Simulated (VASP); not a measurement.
Runs of VASP 6.6.1 on CoO. The structure is that of space group Fm-3m (No. 225), or close to it. The cells are those of the table. 

```csv
potentials or basis,cell,k mesh,cutoff (eV),smearing,gap on the mesh (eV),pressure (GPa),moment (μB)
"VASP PAW PBE potentials, release 64 (Co, O)","a = 3.014 Å, angles 60.0°, 2 atoms",8 × 8 × 8,600,gaussian 0.1 eV,none,-2.4,3.00
"VASP PAW PBE potentials, release 64 (Co_sv, O)","a = 3.050 Å, angles 60.0°, 2 atoms",16 × 16 × 16,700,gaussian 0.1 eV,none,(a),3.00
"VASP PAW PBE potentials, release 64 (Co_sv, O)","a = 2.958 Å, angles 60.0°, 2 atoms",16 × 16 × 16,700,gaussian 0.1 eV,none,10.8,3.00
"VASP PAW PBE potentials, release 64 (Co, O)","a = 3.020 Å, angles 60.0°, 2 atoms",14 × 14 × 14,600,gaussian 0.15 eV,none,-3.1,3.00
```

Alike in all rows: task single point; level PBE+U; spin collinear, ferromagnetic start; Co d U = 3.32 eV.

**Question.** Fill in the values left out.

**Answer.** (a) -6.9.

Caveats: a cell with one magnetic atom can't hold antiferromagnetic order, which such compounds often take; the cell stands under tension (at least some runs); the cell stands under pressure (at least some runs).

A gap of «none» marks levels without a gap at the run's occupations.

The runs don't all hold the same shells in valence.

Cost: 4 timed runs behind this (PBE+U single point; inputs of 2 atoms) took 15 s to 4.7 min of wall time each, on one MPI rank of various AMD EPYC and Intel Xeon processors. Launch command: `mpirun -np 1 vasp_std > vasp.out`. The hosts were shared, so the times are rough.
